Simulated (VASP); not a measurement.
# BAs (F-43m) in VASP: a series of runs

BAs is run at these levels: LDA; tasks: single point, relaxation of cell and atoms.

Program: VASP 6.6.1. These are calculated values, not measurements. Logs are shortened: lines on timing, memory, paths and dates and some standing lists are left out, and cuts for length are marked.

### 1 The cell of the first run

The structure is cubic, space group F-43m (No. 216). Conventional cell: a = 4.825 Å, b = 4.825 Å, c = 4.825 Å, α = 90.00°, β = 90.00°, γ = 90.00°. Within 2.8 Å of B (site symmetry -43m) lie 4 As at 2.09 Å. Within 2.8 Å of As (site symmetry -43m) lie 4 B at 2.09 Å.

### 2 Single point, LDA (14.04 Å³/atom)

Input file INCAR:

```
SYSTEM = BAs
PREC     = Accurate       ! precision mode
ENCUT    = 500            ! plane-wave cutoff, eV
EDIFF    = 1E-6           ! SCF threshold, eV
ISMEAR   = 0              ! smearing method
SIGMA    = 0.02           ! smearing width, eV
LREAL    = .False.        ! projectors in reciprocal space
LASPH    = .True.         ! aspherical terms in the spheres
NELM     = 120            ! most SCF steps
ALGO     = Normal         ! electronic algorithm
ISIF     = 2              ! what is computed and relaxed
LWAVE    = .False.        ! write WAVECAR
LCHARG   = .False.        ! write CHGCAR
GGA      = CA             ! functional
NBANDS   = 11             ! bands
GGA_COMPAT= .False.
```

Input file KPOINTS:

```
Automatic mesh
0
Gamma
  10 10 10
  0 0 0
```

Input file POSCAR:

```
BAs
1.0
    0.0000000000      2.4126011511      2.4126011511
    2.4126011511      0.0000000000      2.4126011511
    2.4126011511      2.4126011511      0.0000000000
B As
1 1
Direct
    0.0000000000      0.0000000000      0.0000000000
    0.2500000000      0.2500000000      0.2500000000
```

Potentials or basis: VASP PAW LDA potentials, release 64 (B, As).

Launch:

```console
cat potpaw_LDA.64/B/POTCAR potpaw_LDA.64/As/POTCAR > POTCAR
mpirun -np 1 vasp_std > vasp.out
```

OUTCAR:

```text
SYSTEM = BAs
   PREC = Accurate
   ENCUT = 500
   EDIFF = 1E-6
   ISMEAR = 0
   LREAL = .False.
   LASPH = .True.
   NELM = 120
   ISIF = 2
   GGA = CA

 ion  position               nearest neighbor table
   1  0.000  0.000  0.000-   2 2.09   2 2.09   2 2.09   2 2.09
   2  0.250  0.250  0.250-   1 2.09   1 2.09   1 2.09   1 2.09

  LATTYP: Found a face centered cubic cell.
 ALAT       =     4.8252023022

  Lattice vectors:

 A1 = (   0.0000000000,   2.4126011511,   2.4126011511)
 A2 = (   2.4126011511,   0.0000000000,   2.4126011511)
 A3 = (   2.4126011511,   2.4126011511,   0.0000000000)

Analysis of symmetry for initial positions (statically):
=====================================================================
 Subroutine PRICEL returns:
 Original cell was already a primitive cell.

 Routine SETGRP: Setting up the symmetry group for a
 face centered cubic supercell.

 Subroutine GETGRP returns: Found 24 space group operations
 (whereof 24 operations were pure point group operations)
 out of a pool of 48 trial point group operations.

The static configuration has the point symmetry T_d .

Analysis of symmetry for dynamics (positions and initial velocities):
=====================================================================
 Subroutine PRICEL returns:
 Original cell was already a primitive cell.

 Routine SETGRP: Setting up the symmetry group for a
 face centered cubic supercell.

 Subroutine GETGRP returns: Found 24 space group operations
 (whereof 24 operations were pure point group operations)
 out of a pool of 48 trial point group operations.

The dynamic configuration has the point symmetry T_d .

 Subroutine INISYM returns: Found 24 space group operations
 (whereof 24 operations are pure point group operations),
 and found     1 'primitive' translations

----------------------------------------------------------------------------------------

                                     Primitive cell

  volume of cell :      28.0858

  direct lattice vectors                    reciprocal lattice vectors
     0.000000000  2.412601151  2.412601151    -0.207245197  0.207245197  0.207245197
     2.412601151  0.000000000  2.412601151     0.207245197 -0.207245197  0.207245197
     2.412601151  2.412601151  0.000000000     0.207245197  0.207245197 -0.207245197

  length of vectors
     3.411933268  3.411933268  3.411933268     0.358959210  0.358959210  0.358959210

  position of ions in fractional coordinates (direct lattice)
     0.000000000  0.000000000  0.000000000
     0.250000000  0.250000000  0.250000000

  ion indices of the primitive-cell ions
   primitive index   ion index
                 1           1
                 2           2

----------------------------------------------------------------------------------------

 KPOINTS: Automatic mesh

Automatic generation of k-mesh.
 Grid dimensions read from file:
 generate k-points for:   10   10   10

 Generating k-lattice:

  Cartesian coordinates                     Fractional coordinates (reciprocal lattice)
    -0.020724520  0.020724520  0.020724520     0.100000000  0.000000000  0.000000000
     0.020724520 -0.020724520  0.020724520     0.000000000  0.100000000  0.000000000
     0.020724520  0.020724520 -0.020724520     0.000000000  0.000000000  0.100000000

  Length of vectors
     0.035895921  0.035895921  0.035895921

  Shift w.r.t. Gamma in fractional coordinates (k-lattice)
     0.000000000  0.000000000  0.000000000

 Subroutine IBZKPT returns following result:
 ===========================================

 Found     47 irreducible k-points:

 Following reciprocal coordinates:
            Coordinates               Weight
  0.000000  0.000000  0.000000      1.000000
  0.100000  0.000000  0.000000      8.000000
  0.200000  0.000000  0.000000      8.000000
  0.300000  0.000000  0.000000      8.000000
  0.400000  0.000000  0.000000      8.000000
  0.500000  0.000000  0.000000      4.000000
[... 16 lines left out ...]
  0.300000  0.300000  0.000000      6.000000
  0.400000  0.300000  0.000000     24.000000
 [... further k-points ...]
   k-points           NKPTS =     47   k-points in BZ     NKDIM =     47   number of bands    NBANDS=     11
   number of dos      NEDOS =    301   number of ions     NIONS =      2
   total plane-waves  NPLWV =  21952
   dimension x,y,z NGX =    28 NGY =   28 NGZ =   28
   dimension x,y,z NGXF=    56 NGYF=   56 NGZF=   56
   ions per type =               1   1
   NGX,Y,Z   is equivalent  to a cutoff of  13.64, 13.64, 13.64 a.u.
   NGXF,Y,Z  is equivalent  to a cutoff of  27.29, 27.29, 27.29 a.u.
 SYSTEM =  BAs
   PREC   = accura    normal or accurate (medium, high low for compatibility)
   ISTART =      0    job   : 0-new  1-cont  2-samecut
   ICHARG =      2    charge: 1-file 2-atom 10-const
   ISPIN  =      1    spin polarized calculation?
   LNONCOLLINEAR =      F non collinear calculations
   LSORBIT =      F    spin-orbit coupling
   LASPH  =      T    aspherical Exc in radial PAW
   ENCUT  =  500.0 eV  36.75 Ry    6.06 a.u.   6.22  6.22  6.22*2*pi/ulx,y,z
   NELM   =    120;   NELMIN=  2; NELMDL= -5     # of ELM steps
   EDIFF  = 0.1E-05   stopping-criterion for ELM
   LREAL  =      F    real-space projection
   EDIFFG = 0.1E-04   stopping-criterion for IOM
   NSW    =      0    number of steps for IOM
   IBRION =     -1    ionic relax: 0-MD 1-quasi-New 2-CG
   NFREE  =      0    steps in history (QN), initial steepest desc. (CG)
   ISIF   =      2    stress and relaxation
   ISYM   =      2    0-nonsym 1-usesym 2-fastsym
   POTIM  = 0.5000    time-step for ionic-motion
   TEBEG  =    0.0;   TEEND  =   0.0 temperature during run
   PSTRESS=    0.0 pullay stress
   NELECT =       8.0000    total number of electrons
   NUPDOWN=      -1.0000    fix difference up-down
   EMIN   =  10.00;   EMAX   =-10.00  energy-range for DOS
   EFERMI =   0.00;   METHOD = LEGACY
   ISMEAR =     0;   SIGMA  =   0.02  broadening in eV -4-tet -1-fermi 0-gaus
   EFERMI_NEDOS =   21; number of points for ismear=-14 and -15
   IALGO  =     38    algorithm
   IMIX   =      4    mixing-type and parameters
     AMIX     =   0.40;   BMIX     =  1.00
     AMIX_MAG =   1.60;   BMIX_MAG =  1.00
  volume/ion in A,a.u.               =      14.04        94.77
  Fermi-wavevector in a.u.,A,eV,Ry     =   1.077149  2.035517 15.786172  1.160251
  Thomas-Fermi vector in A             =   2.213053
   LORBIT       =      0    0 simple, 1 ext, 2 COOP (PROOUT), +10 PAW based schemes
   GGA     = CA    functional components
   LHFCALC =     F    Hartree Fock is set to
   AEXX    =    0.0000 exact exchange contribution
   IVDW    =     0    specifies the selected vdW correction
   LEPSILON=     F    determine dielectric tensor
   LRPA    =     F    only Hartree local field effects (RPA)
 non-spin polarized calculation
 Gauss-broadening in eV      SIGMA  =   0.02
  energy-cutoff  :      500.00
  volume of cell :       28.09
 maximum number of plane-waves:       728
 NGX is ok and might be reduce to    28

 number of electron       8.0000000 magnetization

 Free energy of the ion-electron system (eV)
  ---------------------------------------------------
  ext. energy  EPLUGINS =         0.00000000
  ---------------------------------------------------
  free energy    TOTEN  =       -12.89463911 eV

  energy without entropy =      -12.89463911  energy(sigma->0) =      -12.89463911

 E-fermi :   5.9515     XC(G=0): -10.6591

 val. band max:        5.8214150452   @ k =   0.0000   0.0000   0.0000
 cond. band min:       6.9695825500   @ k =   0.4000   0.4000   0.0000
 fundamental gap:      1.1481675047
 Fermi energy:         5.9515270249

 k-point     1 :       0.0000    0.0000    0.0000
  band No.  band energies     occupation
      1      -9.2862      2.00000
      2       5.8214      2.00000
      3       5.8214      2.00000
      4       5.8214      2.00000
      5       9.0326      0.00000
      6       9.0326      0.00000
      7       9.0326      0.00000
      8      10.1334      0.00000
      9      15.0296      0.00000
     10      18.7300      0.00000
     11      18.7300      0.00000

 k-point     2 :       0.1000    0.0000    0.0000
  band No.  band energies     occupation
      1      -9.1270      2.00000
      2       4.4506      2.00000
      3       5.5305      2.00000
      4       5.5305      2.00000
      5       9.1066      0.00000
      6       9.4156      0.00000
      7       9.4156      0.00000
      8      11.0640      0.00000
      9      15.6527      0.00000
     10      17.6350      0.00000
     11      17.6350      0.00000

 k-point     3 :       0.2000    0.0000    0.0000
  band No.  band energies     occupation
      1      -8.6582      2.00000
      2       2.1408      2.00000
      3       4.9741      2.00000
      4       4.9741      2.00000
      5       8.8569      0.00000
      6      10.1128      0.00000
      7      10.1128      0.00000
      8      12.6977      0.00000
      9      16.6601      0.00000
     10      16.9147      0.00000
     11      16.9147      0.00000

 k-point     4 :       0.3000    0.0000    0.0000
  band No.  band energies     occupation
      1      -7.9176      2.00000
      2      -0.0876      2.00000
      3       4.4807      2.00000
      4       4.4807      2.00000
      5       8.5803      0.00000
      6      10.5192      0.00000
      7      10.5192      0.00000
      8      13.9753      0.00000
      9      16.8039      0.00000
     10      17.3210      0.00000
     11      17.3210      0.00000

 k-point     5 :       0.4000    0.0000    0.0000
  band No.  band energies     occupation
      1      -7.0404      2.00000
      2      -1.8985      2.00000
      3       4.1637      2.00000
      4       4.1637      2.00000
      5       8.3977      0.00000
      6      10.5630      0.00000
      7      10.5630      0.00000
      8      14.4304      0.00000
      9      17.4541      0.00000
     10      18.7599      0.00000
     11      18.7599      0.00000
[... 211 lines left out ...]
 k-point    21 :      -0.3000    0.2000    0.0000
  band No.  band energies     occupation
      1      -6.8335      2.00000
      2      -1.0455      2.00000
      3       1.3334      2.00000
      4       3.9283      2.00000
      5       9.2364      0.00000
      6      11.6255      0.00000
      7      11.8261      0.00000
      8      13.6759      0.00000
      9      16.4163      0.00000
     10      17.5565      0.00000
     11      20.6785      0.00000

 k-point    22 :      -0.2000    0.2000    0.0000
  band No.  band energies     occupation
      1      -7.6635      2.00000
      2       0.4618      2.00000
      3       1.8741      2.00000
      4       4.5678      2.00000
      5       9.6062      0.00000
      6      10.8242      0.00000
      7      11.6462      0.00000
      8      12.5969      0.00000
      9      15.6498      0.00000
     10      18.0611      0.00000
     11      19.5400      0.00000

 k-point    23 :       0.3000    0.3000    0.0000
  band No.  band energies     occupation
      1      -7.4355      2.00000
      2       0.7002      2.00000
      3       2.7351      2.00000
      4       2.7351      2.00000
      5       7.1845      0.00000
      6       9.3967      0.00000
      7      14.0098      0.00000
      8      14.0098      0.00000
      9      16.4512      0.00000
     10      20.3132      0.00000
     11      20.8351      0.00000

 k-point    24 :       0.4000    0.3000    0.0000
  band No.  band energies     occupation
      1      -6.7393      2.00000
      2      -0.4961      2.00000
      3       1.9682      2.00000
      4       2.4465      2.00000
      5       7.4781      0.00000
      6       9.1413      0.00000
      7      14.3650      0.00000
      8      14.6128      0.00000
      9      17.4569      0.00000
     10      21.0662      0.00000
     11      21.5284      0.00000

 [... further k-points ...]

------------------------ aborting loop because EDIFF is reached ----------------------------------------

  FORCE on cell =-STRESS in cart. coord.  units (eV):
  Direction    XX          YY          ZZ          XY          YZ          ZX
  --------------------------------------------------------------------------------------
  -------------------------------------------------------------------------------------
  Total       -1.2078319     -1.2078319     -1.2078319     -0.0000000     -0.0000000     -0.0000000
  in kB      -68.9017892    -68.9017892    -68.9017892     -0.0000000     -0.0000000     -0.0000000
  external PRESSURE =     -68.9017892 kB  Pullay stress =       0.0000000 kB

 VOLUME and BASIS-vectors are now :
 -----------------------------------------------------------------------------
  energy-cutoff  :      500.00
  volume of cell :       28.09
      direct lattice vectors                 reciprocal lattice vectors
     0.000000000  2.412601151  2.412601151    -0.207245197  0.207245197  0.207245197
     2.412601151  0.000000000  2.412601151     0.207245197 -0.207245197  0.207245197
     2.412601151  2.412601151  0.000000000     0.207245197  0.207245197 -0.207245197

 POSITION                                       TOTAL-FORCE (eV/Angst)
 -----------------------------------------------------------------------------------
      0.00000      0.00000      0.00000         0.000000      0.000000     -0.000000
      1.20630      1.20630      1.20630        -0.000000     -0.000000      0.000000
 -----------------------------------------------------------------------------------
    total drift:                               -0.000000     -0.000000     -0.000000

  FREE ENERGIE OF THE ION-ELECTRON SYSTEM (eV)
  ---------------------------------------------------
  free  energy   TOTEN  =       -12.8946391100 eV

  energy  without entropy=      -12.8946391100  energy(sigma->0) =      -12.89463911
```

Wall time 12 s (1 thread of Intel Xeon 8481C, shared host); peak memory 0.14 GiB.

What came out:

```yaml
Free_energy: -12.8946 eV
Pressure: -6.9 GPa
Band_gap_on_the_k_mesh: 1.15 eV (least direct gap 3.21 eV)
```

Levels at points of the mesh, in eV from the valence-band top:
| k point | band 1 | band 2 | band 3 | band 4 | band 5 | band 6 | band 7 | band 8 | band 9 |
| --- | --- | --- | --- | --- | --- | --- | --- | --- | --- |
| (0.00, 0.00, 0.00) | -15.11 | 0.00 | 0.00 | 0.00 | 3.21 | 3.21 | 3.21 | 4.31 | 9.21 |
| (0.50, 0.00, 0.00) | -12.36 | -8.54 | -1.77 | -1.77 | 2.51 | 4.71 | 4.71 | 8.63 | 12.25 |
| (0.50, 0.50, 0.00) | -11.13 | -8.26 | -3.95 | -3.95 | 1.36 | 1.45 | 10.95 | 10.95 | 12.37 |

Caveat: the cell stands under tension. Expect the measured gap to be larger: semilocal functionals such as LDA lack the derivative discontinuity.

(Continued in part 2 of 2.)
